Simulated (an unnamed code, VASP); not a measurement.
CsPbBr3: VASP beside the unnamed code

Contents of POSCAR:

```
CsPbBr3
1.0
    5.7646724799      0.0000000000      0.0000000000
    0.0000000000      5.7646724799      0.0000000000
    0.0000000000      0.0000000000      5.7646724799
Cs Pb Br
1 1 3
Direct
    0.0000000000      0.0000000000      0.0000000000
    0.5000000000      0.5000000000      0.5000000000
    0.5000000000      0.5000000000      0.0000000000
    0.5000000000      0.0000000000      0.5000000000
    0.0000000000      0.5000000000      0.5000000000
```

Contents of INCAR.step1:

```
SYSTEM = CsPbBr3
ALGO = Normal
EDIFF = 1E-5
ENCUT = 520
GGA = PE
ISIF = 2
ISMEAR = 0
KPAR = 4
LASPH = .True.
LREAL = .False.
LWAVE = .True.
NBANDS = 30
NELM = 100
PREC = Accurate
SIGMA = 0.01
```

Contents of INCAR.step2:

```
SYSTEM = CsPbBr3
ALGO = Normal
EDIFF = 1E-6
ENCUT = 520
GGA = PE
HFSCREEN = 0.2079
ISIF = 2
ISMEAR = 0
ISTART = 1
KPAR = 4
LASPH = .True.
LCHARG = .True.
LHFCALC = .True.
LREAL = .False.
LVHAR = .True.
LWAVE = .False.
NBANDS = 30
NELM = 100
PREC = Accurate
PRECFOCK = Fast
SIGMA = 0.01
```

File KPOINTS:

```
k-points
0
Gamma
  4 4 4
  0 0 0
```

Input for the unnamed code:

```yaml
crystal:
  lattice:
    - [5.7646724799, 0.0, 0.0]
    - [0.0, 5.7646724799, 0.0]
    - [0.0, 0.0, 5.7646724799]
  atoms:
    - { symbol: Cs, position: [0.0, 0.0, 0.0] }
    - { symbol: Pb, position: [0.5, 0.5, 0.5] }
    - { symbol: Br, position: [0.5, 0.5, 0.0] }
    - { symbol: Br, position: [0.5, 0.0, 0.5] }
    - { symbol: Br, position: [0.0, 0.5, 0.5] }
kpoints:
  mp_grid: { grid: [4, 4, 4] }
  band_path:
    path: [[0.0, 0.0, 0.0], [0.0, 0.5, 0.0], [0.5, 0.5, 0.0], [0.5, 0.5, 0.5]]
    npoints: 1
hamiltonian:
  xc: hse06
scf:
  occupations: { method: fixed }
  n_extra_bands: 5
output:
  forces: true
  stress: true
  eigenvalues: true
```

Change from the starting cell: hydrostatic strain -3.0%.

Alike in both runs: task single point; functional HSE06; k mesh 4 × 4 × 4; no spin polarisation.

```csv
,VASP,unnamed code
version,VASP 6.6.1,unnamed code
potentials or method,"VASP PAW PBE potentials, release 64 (Cs_sv, Pb_d, Br)","plane waves, PAW"
plane-wave cutoff (eV),520,420
occupations,"gaussian, width 0.01 eV",fixed
valence electrons in the cell,44,44
```

```tsv
	VASP	unnamed code	unnamed code less VASP
gap on the k mesh at the Fermi level (eV)	1.83	1.83	-0.007
pressure (GPa)	2.7	2.7	+0.02
```

The unnamed code's warnings: stress exchange threshold loose, stress scf threshold loose.

Spin-orbit coupling is off throughout.

Run times:

|  | VASP | unnamed code |
| --- | --- | --- |
| wall time | not given | 58 s |
| run on | 4 cores (one MPI rank each) | 2 threads |
| processor | Intel Xeon Platinum 8259CL (Skylake/Cascade Lake) | AMD EPYC 7R13 (Zen 3) |
| GPUs | none | 1 NVIDIA H100 GPU |
| launch command | `mpirun -np 4 vasp_std > vasp.out` | not recorded |

Each run was timed once on a host shared with other jobs, which can slow it. A time includes anything else that the run computed. The unnamed code was a development build.
